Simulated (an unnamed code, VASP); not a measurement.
MoH5: VASP beside the unnamed code

File INCAR:

```
SYSTEM = MoH5
PREC = Accurate
ENCUT = 500
EDIFF = 1E-6
ISMEAR = 0
SIGMA = 0.1
LREAL = .False.
LASPH = .True.
NELM = 200
ALGO = Normal
ISIF = 2
LWAVE = .False.
LCHARG = .False.
ISPIN = 2
MAGMOM = 0 0 0 0 0 1
LORBIT = 11
LMAXMIX = 4
GGA = PE
NBANDS = 22
GGA_COMPAT = .False.
```

File KPOINTS:

```
Automatic mesh
0
Gamma
  6 6 6
  0 0 0
```

POSCAR

```
MoH5
1.0
    3.3245220514      0.0000000000      0.0000000000
   -1.6622610257      2.8791205519      0.0000000000
    0.0000000000      0.0000000000      2.9902617272
H Mo
5 1
Direct
    0.3333333333      0.6666666667      0.0000000000
    0.6666666667      0.3333333333      0.0000000000
    0.5000000000      0.0000000000      0.5000000000
    0.5000000000      0.5000000000      0.5000000000
    0.0000000000      0.5000000000      0.5000000000
    0.0000000000      0.0000000000      0.0000000000
```

Input for the unnamed code:

```yaml
crystal:
  lattice:
    - [3.3245220514, 0.0, 0.0]
    - [-1.6622610257, 2.8791205519, 0.0]
    - [0.0, 0.0, 2.9902617272]
  atoms:
    - { symbol: H, position: [0.3333333333, 0.6666666667, 0.0] }
    - { symbol: H, position: [0.6666666667, 0.3333333333, 0.0] }
    - { symbol: H, position: [0.5, 0.0, 0.5] }
    - { symbol: H, position: [0.5, 0.5, 0.5] }
    - { symbol: H, position: [0.0, 0.5, 0.5] }
    - { symbol: Mo, position: [0.0, 0.0, 0.0], spin: 1.0 }
basis:
  ecutwfc: 420
kpoints:
  mp_grid: { grid: [6, 6, 6] }
hamiltonian:
  xc: pbe
scf:
  occupations: { method: gaussian, width: 0.1 }
  lower_state_search: "off"
output:
  forces: true
  stress: true
  eigenvalues: true
  populations: true
magnetization:
  spin_polarized: true
```

Change from the starting cell: species swapped into the ErNi5 type (P6/mmm, No. 191).

Alike in both runs: task single point; functional PBE; k mesh 6 × 6 × 6; occupations gaussian, width 0.1 eV; collinear spin.

```csv
,VASP,unnamed code
version,VASP 6.6.1,unnamed code
potentials or method,"VASP PAW PBE potentials, release 64 (H, Mo_sv)","scalar-relativistic, plane waves, PAW"
plane-wave cutoff (eV),500,420
valence electrons in the cell,19,19
```

|  | VASP | unnamed code | unnamed code less VASP |
| --- | --- | --- | --- |
| gap on the k mesh at the Fermi level (eV) | none | none | - |
| pressure (GPa) | -0.2 | -0.1 | +0.14 |
| net moment per atom (μB) | 0.00 | 0.00 | 0.000 |

A gap of «none» marks a metal or a gap that the smearing closes. The functional is the same, so the differences come from potentials, cutoffs and numerics. The unnamed code's warnings: seeded moment not kept.

The k mesh is coarse, so the values compare programs but aren't converged.

Cost of the runs:

- unnamed code: 6.4 s of wall time on 1 thread of an Intel Xeon at 2.5 GHz (Skylake/Cascade Lake), started by `dft run input.yaml --threads 1 --pin off --max-ram 2560MiB --backend cpu --events-out ev --progress --plain --runs-dir out`.

Each run was timed once on a shared host, so it is rough. A run may also have computed things that aren't shown. The unnamed code was a development build. These times show the scale of the cost.
